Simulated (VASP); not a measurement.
# Si (P1) in VASP: further runs

The runs below take Si through single point, with PBE.

Everything below comes from runs of VASP 6.6.1. Logs are shortened: lines on timing, memory, paths and dates and some standing lists are left out, and cuts for length are marked.

## (1) The cell of the first run

The typed cell holds 8 atoms: a = 5.250 Å, b = 5.587 Å, c = 5.364 Å, α = 89.77°, β = 92.35°, γ = 89.59°.

## (2) Single point, PBE (atoms moved at random and the cell strained at random)

INCAR

```
PREC     = Accurate       # precision mode
ENCUT    = 520            # plane-wave cutoff, eV
EDIFF    = 1E-6           # SCF threshold, eV
ISMEAR   = 0              # smearing method
SIGMA    = 0.05           # smearing width, eV
LREAL    = False          # projectors in reciprocal space
LASPH    = True           # aspherical terms in the spheres
NELM     = 80             # most SCF steps
ALGO     = Fast           # electronic algorithm
ISIF     = 2              # what is computed and relaxed
LWAVE    = False          # write WAVECAR
LCHARG   = True           # write CHGCAR
GGA      = PE             # functional
LELF     = True           # ELF
LVHAR    = True         
NBANDS   = 26             # bands
```

KPOINTS

```
Automatic mesh
0
Gamma
  6 6 6
```

POSCAR

```
Si
1.0
    5.2483960012     -0.0196115351      0.1086931314
    0.0196115351     -5.5865532801     -0.0112844572
   -0.1086931314     -0.0112844572     -5.3625103282
Si
8
Direct
    0.5285732136      0.9735917465      0.9820253376
   -0.0697579886      0.4930422350      1.0101025431
    0.0521824244      0.9823578041      0.4946550017
    0.5226205225      0.5186475211      0.5364308480
    0.7360470767      0.7855492682      0.7448123855
    0.2551019129      0.2786730450      0.7612513400
    0.2824279955      0.7447591586      0.2377223467
    0.6928048431      0.2233792215      0.2330001973
```

Potentials or basis: VASP PAW PBE potentials, release 64 (Si).

On the command line:

```
$ cat potpaw_PBE.64/Si/POTCAR > POTCAR
$ mpirun -np 1 vasp_std > vasp.out
```

OUTCAR:

```text
PREC = Accurate
   ENCUT = 520
   EDIFF = 1E-6
   ISMEAR = 0
   LREAL = False
   LASPH = True
   NELM = 80
   ISIF = 2
   GGA = PE

 ion  position               nearest neighbor table
   1  0.529  0.974  0.982-   5 2.00   8 2.11   7 2.31   6 2.49
   2  0.930  0.493  0.010-   8 2.32   5 2.36   6 2.51   7 2.60
   3  0.052  0.982  0.495-   7 2.29   6 2.42   5 2.44   8 2.66
   4  0.523  0.519  0.536-   5 2.16   6 2.32   7 2.36   8 2.51
   5  0.736  0.786  0.745-   1 2.00   4 2.16   2 2.36   3 2.44
   6  0.255  0.279  0.761-   4 2.32   3 2.42   1 2.49   2 2.51
   7  0.282  0.745  0.238-   3 2.29   1 2.31   4 2.36   2 2.60
   8  0.693  0.223  0.233-   1 2.11   2 2.32   4 2.51   3 2.66

  LATTYP: Found a triclinic cell.
 ALAT       =     7.3498364124
 B/A-ratio  =     0.7297609551
 C/A-ratio  =     0.7600984276
 COS(alpha) =     0.0040522266
 COS(beta)  =     0.0081023202
 COS(gamma) =     0.7005103220

  Lattice vectors:

 A1 = (  -5.1397028698,   0.0308959923,   5.2538171968)
 A2 = (   0.1086931314,   0.0112844572,   5.3625103282)
 A3 = (  -0.0196115351,   5.5865532801,   0.0112844572)

Analysis of symmetry for initial positions (statically):
=====================================================================
 Subroutine PRICEL returns:
 Original cell was already a primitive cell.

 Routine SETGRP: Setting up the symmetry group for a
 triclinic supercell.

 Subroutine GETGRP returns: Found  1 space group operations
 (whereof  1 operations were pure point group operations)
 out of a pool of  2 trial point group operations.

The static configuration has the point symmetry C_1 .

Analysis of symmetry for dynamics (positions and initial velocities):
=====================================================================
 Subroutine PRICEL returns:
 Original cell was already a primitive cell.

 Routine SETGRP: Setting up the symmetry group for a
 triclinic supercell.

 Subroutine GETGRP returns: Found  1 space group operations
 (whereof  1 operations were pure point group operations)
 out of a pool of  2 trial point group operations.

The dynamic configuration has the point symmetry C_1 .

 Subroutine INISYM returns: Found  1 space group operations
 (whereof  1 operations are pure point group operations),
 and found     1 'primitive' translations

----------------------------------------------------------------------------------------

                                     Primitive cell

  volume of cell :     157.1624

  direct lattice vectors                    reciprocal lattice vectors
     5.248396001 -0.019611535  0.108693131     0.190616977  0.000676966 -0.003865055
     0.019611535 -5.586553280 -0.011284457    -0.000676966 -0.179004411  0.000390405
    -0.108693131 -0.011284457 -5.362510328     0.003865055  0.000390405 -0.186558990

  length of vectors
     5.249558019  5.586599100  5.363623640     0.190657360  0.179006117  0.186599431

  position of ions in fractional coordinates (direct lattice)
     0.528573214  0.973591746  0.982025338
     0.930242011  0.493042235  0.010102543
     0.052182424  0.982357804  0.494655002
     0.522620522  0.518647521  0.536430848
     0.736047077  0.785549268  0.744812385
     0.255101913  0.278673045  0.761251340
     0.282427996  0.744759159  0.237722347
     0.692804843  0.223379221  0.233000197

  ion indices of the primitive-cell ions
   primitive index   ion index
                 1           1
                 2           2
                 3           3
                 4           4
                 5           5
                 6           6
                 7           7
                 8           8

----------------------------------------------------------------------------------------

 KPOINTS: Automatic mesh

Automatic generation of k-mesh.
 Grid dimensions read from file:
 generate k-points for:    6    6    6

 Generating k-lattice:

  Cartesian coordinates                     Fractional coordinates (reciprocal lattice)
     0.031769496  0.000112828 -0.000644176     0.166666667 -0.000000000  0.000000000
    -0.000112828 -0.029834069  0.000065067    -0.000000000  0.166666667  0.000000000
     0.000644176  0.000065067 -0.031093165    -0.000000000  0.000000000  0.166666667

  Length of vectors
     0.031776227  0.029834353  0.031099905

  Shift w.r.t. Gamma in fractional coordinates (k-lattice)
     0.000000000  0.000000000  0.000000000

 Subroutine IBZKPT returns following result:
 ===========================================

 Found    112 irreducible k-points:

 Following reciprocal coordinates:
            Coordinates               Weight
  0.000000  0.000000  0.000000      1.000000
  0.166667 -0.000000  0.000000      2.000000
  0.333333 -0.000000  0.000000      2.000000
  0.500000 -0.000000  0.000000      1.000000
  0.000000  0.166667  0.000000      2.000000
  0.166667  0.166667  0.000000      2.000000
[... 16 lines left out ...]
  0.333333 -0.000000  0.166667      2.000000
  0.500000 -0.000000  0.166667      2.000000
 [... further k-points ...]
   k-points           NKPTS =    112   k-points in BZ     NKDIM =    112   number of bands    NBANDS=     26
   number of dos      NEDOS =    301   number of ions     NIONS =      8
   total plane-waves  NPLWV =  67200
   dimension x,y,z NGX =    40 NGY =   42 NGZ =   40
   dimension x,y,z NGXF=    80 NGYF=   84 NGZF=   80
   ions per type =               8
   NGX,Y,Z   is equivalent  to a cutoff of  12.67, 12.50, 12.40 a.u.
   NGXF,Y,Z  is equivalent  to a cutoff of  25.33, 25.00, 24.80 a.u.
 SYSTEM =  unknown system
   PREC   = accura    normal or accurate (medium, high low for compatibility)
   ISTART =      0    job   : 0-new  1-cont  2-samecut
   ICHARG =      2    charge: 1-file 2-atom 10-const
   ISPIN  =      1    spin polarized calculation?
   LNONCOLLINEAR =      F non collinear calculations
   LSORBIT =      F    spin-orbit coupling
   LASPH  =      T    aspherical Exc in radial PAW
   ENCUT  =  520.0 eV  38.22 Ry    6.18 a.u.   9.76 10.39  9.97*2*pi/ulx,y,z
   NELM   =     80;   NELMIN=  2; NELMDL= -5     # of ELM steps
   EDIFF  = 0.1E-05   stopping-criterion for ELM
   LREAL  =      F    real-space projection
   EDIFFG = 0.1E-04   stopping-criterion for IOM
   NSW    =      0    number of steps for IOM
   IBRION =     -1    ionic relax: 0-MD 1-quasi-New 2-CG
   NFREE  =      0    steps in history (QN), initial steepest desc. (CG)
   ISIF   =      2    stress and relaxation
   ISYM   =      2    0-nonsym 1-usesym 2-fastsym
   POTIM  = 0.5000    time-step for ionic-motion
   TEBEG  =    0.0;   TEEND  =   0.0 temperature during run
   PSTRESS=    0.0 pullay stress
   NELECT =      32.0000    total number of electrons
   NUPDOWN=      -1.0000    fix difference up-down
   EMIN   =  10.00;   EMAX   =-10.00  energy-range for DOS
   EFERMI =   0.00;   METHOD = LEGACY
   ISMEAR =     0;   SIGMA  =   0.05  broadening in eV -4-tet -1-fermi 0-gaus
   EFERMI_NEDOS =   21; number of points for ismear=-14 and -15
   IALGO  =     68    algorithm
   IMIX   =      4    mixing-type and parameters
     AMIX     =   0.40;   BMIX     =  1.00
     AMIX_MAG =   1.60;   BMIX_MAG =  1.00
  volume/ion in A,a.u.               =      19.65       132.57
  Fermi-wavevector in a.u.,A,eV,Ry     =   0.963109  1.820011 12.620468  0.927578
  Thomas-Fermi vector in A             =   2.092626
   LORBIT       =      0    0 simple, 1 ext, 2 COOP (PROOUT), +10 PAW based schemes
   GGA     = PE    functional components
   LHFCALC =     F    Hartree Fock is set to
   AEXX    =    0.0000 exact exchange contribution
   IVDW    =     0    specifies the selected vdW correction
   LEPSILON=     F    determine dielectric tensor
   LRPA    =     F    only Hartree local field effects (RPA)
 non-spin polarized calculation
 RMM-DIIS sequential band-by-band and
 Gauss-broadening in eV      SIGMA  =   0.05
  energy-cutoff  :      520.00
  volume of cell :      157.16
 maximum number of plane-waves:      4250
   NGX = 19   NGY = 21   NGZ = 19

 number of electron      31.9999999 magnetization

 Free energy of the ion-electron system (eV)
  ---------------------------------------------------
  ext. energy  EPLUGINS =         0.00000000
  ---------------------------------------------------
  free energy    TOTEN  =       -40.25817969 eV

  energy without entropy =      -40.25699101  energy(sigma->0) =      -40.25758535

 E-fermi :   6.2632     XC(G=0):  -9.5297

 val. band max:        6.2588298825   @ k =  -0.0000   0.1667   0.1667
 cond. band min:       6.2870108282   @ k =  -0.3333  -0.1667   0.3333
 fundamental gap:      0.0281809457
 Fermi energy:         6.2632232756

 k-point     1 :       0.0000    0.0000    0.0000
  band No.  band energies     occupation
      1      -6.3207      2.00000
      2      -2.6456      2.00000
      3      -2.5070      2.00000
      4      -2.1163      2.00000
      5      -1.5955      2.00000
      6      -1.4557      2.00000
[... 18 lines left out ...]
     25       9.0699      0.00000
     26       9.3460      0.00000

 k-point     2 :       0.1667   -0.0000    0.0000
  band No.  band energies     occupation
      1      -6.2126      2.00000
      2      -3.0704      2.00000
      3      -2.5775      2.00000
      4      -2.2109      2.00000
      5      -1.6697      2.00000
      6      -1.3726      2.00000
[... 18 lines left out ...]
     25       9.5489      0.00000
     26      10.0866      0.00000

 k-point     3 :       0.3333   -0.0000    0.0000
  band No.  band energies     occupation
      1      -5.9247      2.00000
      2      -3.9451      2.00000
      3      -2.5171      2.00000
      4      -2.1147      2.00000
      5      -1.5948      2.00000
      6      -1.2517      2.00000
[... 572 lines left out ...]
 k-point    23 :       0.3333   -0.0000    0.1667
  band No.  band energies     occupation
      1      -5.8057      2.00000
      2      -3.8850      2.00000
      3      -3.0929      2.00000
      4      -2.2281      2.00000
      5      -1.4164      2.00000
      6      -0.7949      2.00000
[... 18 lines left out ...]
     25      10.8466      0.00000
     26      11.3155      0.00000

 k-point    24 :       0.5000   -0.0000    0.1667
  band No.  band energies     occupation
      1      -5.5966      2.00000
      2      -4.2867      2.00000
      3      -3.0001      2.00000
      4      -2.2111      2.00000
      5      -1.3102      2.00000
      6      -0.9048      2.00000
[... 18 lines left out ...]
     25      10.9133      0.00000
     26      11.0887      0.00000

 [... further k-points ...]

------------------------ aborting loop because EDIFF is reached ----------------------------------------

  FORCE on cell =-STRESS in cart. coord.  units (eV):
  Direction    XX          YY          ZZ          XY          YZ          ZX
  --------------------------------------------------------------------------------------
  -------------------------------------------------------------------------------------
  Total        4.7034500      4.4936693      8.5676842     -0.7133257      6.6772776      0.6189370
  in kB       47.9488783     45.8102885     87.3424505     -7.2719318     68.0708778      6.3096954
  external PRESSURE =      60.3672058 kB  Pullay stress =       0.0000000 kB

 VOLUME and BASIS-vectors are now :
 -----------------------------------------------------------------------------
  energy-cutoff  :      520.00
  volume of cell :      157.16
      direct lattice vectors                 reciprocal lattice vectors
     5.248396001 -0.019611535  0.108693131     0.190616977  0.000676966 -0.003865055
     0.019611535 -5.586553280 -0.011284457    -0.000676966 -0.179004411  0.000390405
    -0.108693131 -0.011284457 -5.362510328     0.003865055  0.000390405 -0.186558990

 POSITION                                       TOTAL-FORCE (eV/Angst)
 -----------------------------------------------------------------------------------
      2.68652     -5.46047     -5.21966        -5.174058     -2.111360     -1.451658
      4.89085     -2.77276      0.04137         2.322852     -0.264252      0.104439
      0.23937     -5.49460     -2.65801        -1.453850     -1.643321     -0.052282
      2.69478     -2.91375     -2.82566        -1.423685      2.084675      2.288341
      3.79752     -4.41135     -3.92293         5.327967      1.787250      2.852884
      1.26160     -1.57042     -4.05764        -1.015556      0.734443     -0.414611
      1.47106     -4.16886     -1.25249        -1.410706      1.407612      0.154602
      3.61517     -1.26414     -1.17668         2.827034     -1.995046     -3.481714
 -----------------------------------------------------------------------------------
    total drift:                                0.000034     -0.000095     -0.000109

  FREE ENERGIE OF THE ION-ELECTRON SYSTEM (eV)
  ---------------------------------------------------
  free  energy   TOTEN  =       -40.2581796949 eV

  energy  without entropy=      -40.2569910069  energy(sigma->0) =      -40.25758535
```

It took 10 min on 1 thread of Oxide Virtual Turin-like, shared host; peak memory 0.4 GiB.

Results:

```yaml
Free_energy: -40.2582 eV
Pressure: 6.0 GPa
Largest_force: 6.302 eV/Å
Band_gap_on_the_k_mesh: zero (bands 16 and 17 overlap by 0.33 eV)
```

Forces in eV/Å, atoms in the order of the input:
```
Si  -5.174 -2.111 -1.452
Si   2.323 -0.264  0.104
Si  -1.454 -1.643 -0.052
Si  -1.424  2.085  2.288
Si   5.328  1.787  2.853
Si  -1.016  0.734 -0.415
Si  -1.411  1.408  0.155
Si   2.827 -1.995 -3.482
```

Stress tensor (GPa, compression positive):
```
 4.79 -0.73  0.63
-0.73  4.58  6.81
 0.63  6.81  8.73
```

Levels at points of the mesh, in eV from the Fermi level:
| k point | band 12 | band 13 | band 14 | band 15 | band 16 | band 17 | band 18 | band 19 | band 20 | band 21 |
| --- | --- | --- | --- | --- | --- | --- | --- | --- | --- | --- |
| (0.00, 0.00, 0.00) | -2.80 | -2.30 | -1.10 | -0.59 | -0.51 | -0.03 | 0.09 | 0.30 | 0.88 | 0.94 |
| (0.50, 0.00, 0.00) | -3.41 | -3.00 | -2.48 | -1.61 | -1.51 | 0.03 | 0.69 | 2.78 | 2.81 | 3.69 |
| (0.00, 0.50, 0.00) | -3.38 | -2.59 | -1.75 | -1.54 | -0.97 | 0.63 | 1.08 | 1.98 | 2.31 | 2.72 |
| (0.50, 0.50, 0.00) | -3.64 | -1.98 | -1.79 | -1.45 | -0.85 | 1.64 | 1.68 | 1.99 | 2.35 | 3.18 |
| (0.00, 0.00, 0.50) | -3.28 | -2.35 | -2.08 | -1.91 | -1.45 | 0.65 | 0.77 | 2.00 | 2.39 | 3.12 |
| (0.50, 0.00, 0.50) | -3.83 | -2.05 | -1.42 | -0.71 | -0.41 | 1.59 | 2.27 | 2.38 | 2.56 | 3.28 |
| (0.00, 0.50, 0.50) | -3.25 | -2.60 | -1.93 | -1.51 | -1.05 | 0.79 | 1.78 | 2.09 | 2.19 | 3.88 |
| (0.50, 0.50, 0.50) | -1.59 | -1.21 | -0.99 | -0.70 | -0.10 | 0.66 | 0.99 | 1.00 | 1.17 | 2.07 |

Caveat: the cell differs from its parent crystal (atoms moved at random and the cell strained at random); the cell stands under pressure; semilocal functionals underestimate gaps, and a narrow one can read as zero; forces of over 1 eV/Å act on the atoms, so gaps and moduli don't describe the material at rest.

## (3) Single point, PBE (atoms moved at random)

INCAR

```
PREC = Accurate
ENCUT = 520
EDIFF = 1E-6
ISMEAR = 0
SIGMA = 0.05
LREAL = False
LASPH = True
NELM = 80
ALGO = Fast
ISIF = 2
LWAVE = False
LCHARG = True
GGA = PE
LELF = True
LVHAR = True
NBANDS = 26
```

KPOINTS is that of step 2.

POSCAR

```
Si
1.0
    5.4697623882      0.0000000000      0.0000000000
    0.0000000000     -5.4697623882      0.0000000000
    0.0000000000      0.0000000000     -5.4697623882
Si
8
Direct
    0.5178903529      1.0383795737      1.0403890354
   -0.0854502700      0.5300485949      0.8807830342
    0.0466897548      0.9941776606      0.4596721919
    0.4783062417      0.4675379804      0.5101067659
    0.7045160905      0.7906521050      0.7825294971
    0.2423479322      0.2306765205      0.8421863749
    0.2686279170      0.7370467561      0.1986944454
    0.8270719809      0.2114808089      0.2856386551
```

Potentials or basis: VASP PAW PBE potentials, release 64 (Si).

On the command line:

```
$ cat potpaw_PBE.64/Si/POTCAR > POTCAR
$ mpirun -np 1 vasp_std > vasp.out
```

Run time: 10 min. Hardware: 1 thread of Oxide Virtual Turin-like, shared host; peak memory 0.42 GiB.

The run converged. Its results:

| Item | Value |
| --- | --- |
| Free energy | -36.3661 eV |
| Pressure | 6.2 GPa |
| Largest force | 10.218 eV/Å |
| Band gap on the k mesh | zero (bands 16 and 17 overlap by 0.54 eV) |

Forces in eV/Å, atoms in the order of the input:
```
Si   1.404  0.419 -2.331
Si   6.312  6.755 -4.351
Si   4.321  4.411 -5.266
Si   0.725 -0.277 -0.340
Si  -3.914 -4.488  5.149
Si  -2.400 -2.054  3.986
Si  -0.802  1.449 -0.529
Si  -5.646 -6.215  3.681
```

Stress tensor (GPa, compression positive):
```
 8.13 14.22 -6.44
14.22 11.34 -7.20
-6.44 -7.20 -0.80
```

Levels at points of the mesh, in eV from the Fermi level:
```tsv
k point	band 14	band 15	band 16	band 17	band 18	band 19
(0.00, 0.00, 0.00)	-1.56	-1.06	-0.59	-0.10	0.08	0.64
(0.50, 0.00, 0.00)	-1.77	-1.27	-0.96	0.04	0.62	1.53
(0.00, 0.50, 0.00)	-1.86	-1.23	-1.15	0.00	0.67	1.79
(0.00, 0.00, 0.50)	-1.94	-1.63	-1.16	-0.32	0.80	2.22
(0.50, 0.50, 0.00)	-1.43	-0.77	-0.73	0.49	1.60	2.22
(0.00, 0.50, 0.50)	-1.39	-0.85	-0.16	0.65	1.38	1.68
(0.50, 0.00, 0.50)	-1.30	-0.79	-0.20	1.01	1.22	1.43
(0.50, 0.50, 0.50)	-0.43	0.00	0.15	0.40	0.55	0.73
```

Caveat: the cell differs from its parent crystal (atoms moved at random); the stress differs along the axes, from -1 to 11 GPa; semilocal functionals underestimate gaps, and a narrow one can read as zero; forces of over 1 eV/Å act on the atoms, so gaps and moduli don't describe the material at rest.

The gap in the log of VASP goes by the Fermi energy; the results here count the filled bands.